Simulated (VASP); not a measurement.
The system is Au.

```
CELL_PARAMETERS angstrom
0.00000 2.08564 2.08564
2.08564 0.00000 2.08564
2.08564 2.08564 0.00000
ATOMIC_POSITIONS crystal
Au 0.00000 0.00000 0.00000
```

Base run:

| Quantity | Value |
| --- | --- |
| Program | VASP 6.6.1 |
| Functional | PBE |
| Potentials or basis | VASP PAW PBE potentials, release 64 (Au) |
| Cutoff | 500 eV |
| k mesh | 15 × 15 × 15 |
| Occupations | fermi-dirac, width 0.03 eV |
| Spin | no spin polarisation |

Its results: band gap on the k mesh zero (an odd number of electrons rules out a gap without spin polarisation); pressure -1.6 GPa.

**Question.** After a change of settings the same cell gave: band gap on the k mesh zero (an odd number of electrons rules out a gap without spin polarisation); pressure -13.2 GPa. Which change was it?
A. functional from PBE to LDA; potentials or basis from VASP PAW PBE potentials, release 64 (Au) to VASP PAW LDA potentials, release 64 (Au)
B. functional from PBE to PBEsol
C. functional from PBE to r2SCAN; cutoff from 500 eV to 550 eV
D. cutoff from 500 eV to 400 eV; further incar settings from ALGO = Normal; EDIFF = 1e-06; NBANDS = 12 to ALGO = Normal; EDIFF = 1e-08; NBANDS = 12

**Answer.** A.

Caveats: spin-orbit coupling is left out, which moves the levels of the heavy elements; the cell stands under tension (at least some runs).

Run times: 6 timed runs behind this took 6.8 to 36 s of wall time each (median 7.3 s), on one MPI rank of Intel Xeon 6975P-C (Granite Rapids). Of these: LDA single point, 6.9 s; PBE single point, 7 s; r2SCAN single point, 31 s. Launch command: `mpirun -np 1 vasp_std > vasp.out`. The times give a sense of scale, and aren't a controlled comparison. The hosts were shared with other jobs, which can slow a run.
